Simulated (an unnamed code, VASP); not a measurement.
ZrS2: VASP beside the unnamed code

The input POSCAR:

```
ZrS2
1.0
    3.6743990828      0.0000000000      0.0000000000
   -1.8371995414      3.1821229494      0.0000000000
    0.0000000000      0.0000000000      5.6588945016
Zr S
1 2
Direct
    0.0000000000      0.0000000000      0.0000000000
    0.3333333333      0.6666666667      0.2535324391
    0.6666666667      0.3333333333      0.7464675609
```

INCAR.step1

```
SYSTEM = ZrS2
PREC     = Accurate       ! precision mode
ENCUT    = 400            ! plane-wave cutoff, eV
EDIFF    = 1E-5           ! SCF threshold, eV
ISMEAR   = 0              ! smearing method
SIGMA    = 0.01           ! smearing width, eV
LREAL    = .False.        ! projectors in reciprocal space
LASPH    = .True.         ! aspherical terms in the spheres
NELM     = 120            ! most SCF steps
ALGO     = Normal         ! electronic algorithm
ISIF     = 2              ! what is computed and relaxed
LWAVE    = .True.         ! write WAVECAR
LCHARG   = .False.        ! write CHGCAR
GGA      = PE             ! functional
NBANDS   = 19             ! bands
GGA_COMPAT= .False.
```

The input INCAR.step2:

```
SYSTEM = ZrS2
PREC     = Accurate       ! precision mode
ENCUT    = 400            ! plane-wave cutoff, eV
EDIFF    = 1E-6           ! SCF threshold, eV
ISMEAR   = 0              ! smearing method
SIGMA    = 0.01           ! smearing width, eV
LREAL    = .False.        ! projectors in reciprocal space
LASPH    = .True.         ! aspherical terms in the spheres
NELM     = 120            ! most SCF steps
ALGO     = Normal         ! electronic algorithm
ISIF     = 2              ! what is computed and relaxed
LWAVE    = .False.        ! write WAVECAR
LCHARG   = .False.        ! write CHGCAR
GGA      = PE             ! functional
LHFCALC  = .True.         ! exact exchange
HFSCREEN = 0.2079         ! screening, 1/A
PRECFOCK = Normal       
ISTART   = 1            
NBANDS   = 19             ! bands
GGA_COMPAT= .False.
```

File KPOINTS:

```
Automatic mesh
0
Gamma
  6 6 4
  0 0 0
```

Input for the unnamed code:

```yaml
crystal:
  lattice:
    - [3.6743990828, 0.0, 0.0]
    - [-1.8371995414, 3.1821229494, 0.0]
    - [0.0, 0.0, 5.6588945016]
  atoms:
    - { symbol: Zr, position: [0.0, 0.0, 0.0] }
    - { symbol: S, position: [0.3333333333, 0.6666666667, 0.2535324391] }
    - { symbol: S, position: [0.6666666667, 0.3333333333, 0.7464675609] }
kpoints:
  mp_grid: { grid: [6, 6, 4] }
  band_path:
    path:
      - [0.0, 0.0, 0.0]
      - [0.5, 0.0, 0.0]
      - [0.3333333333, 0.3333333333, 0.0]
      - [0.0, 0.0, 0.5]
      - [0.5, 0.0, 0.5]
      - [0.3333333333, 0.3333333333, 0.5]
      - [0.0, 0.0833333333, 0.0]
    npoints: 1
hamiltonian:
  xc: hse06
scf:
  occupations: { method: fixed }
  n_extra_bands: 4
output:
  forces: true
  stress: true
  eigenvalues: true
```

Change from the starting cell: uniaxial_z strain -3.4%.

Alike in both runs: task single point; functional HSE06; k mesh 6 × 6 × 4; no spin polarisation.

|  | VASP | unnamed code |
| --- | --- | --- |
| version | VASP 6.6.1 | unnamed code |
| potentials or method | VASP PAW PBE potentials, release 64 (Zr_sv, S) | plane waves, PAW |
| plane-wave cutoff (eV) | 400 | 420 |
| occupations | gaussian, width 0.01 eV | fixed |
| valence electrons in the cell | 24 | 24 |

The unnamed code gave:

| Quantity | Value |
| --- | --- |
| gap on the k mesh at the Fermi level (eV) | 1.48 |
| pressure (GPa) | 0.9 |
| traceless stress, the component that is largest in VASP (GPa) | 1.20 |
| rms of the force components (eV/Å) | 0.087 |

Task: Estimate VASP's values.

Result: gap on the k mesh at the Fermi level (eV): 1.48; pressure (GPa): 0.8; traceless stress, the component that is largest in VASP (GPa): 1.24; rms of the force components (eV/Å): 0.085.

Atom by atom the forces differ by 0.002 eV/Å (rms over components). The unnamed code's warnings: stress exchange threshold loose, stress scf threshold loose.
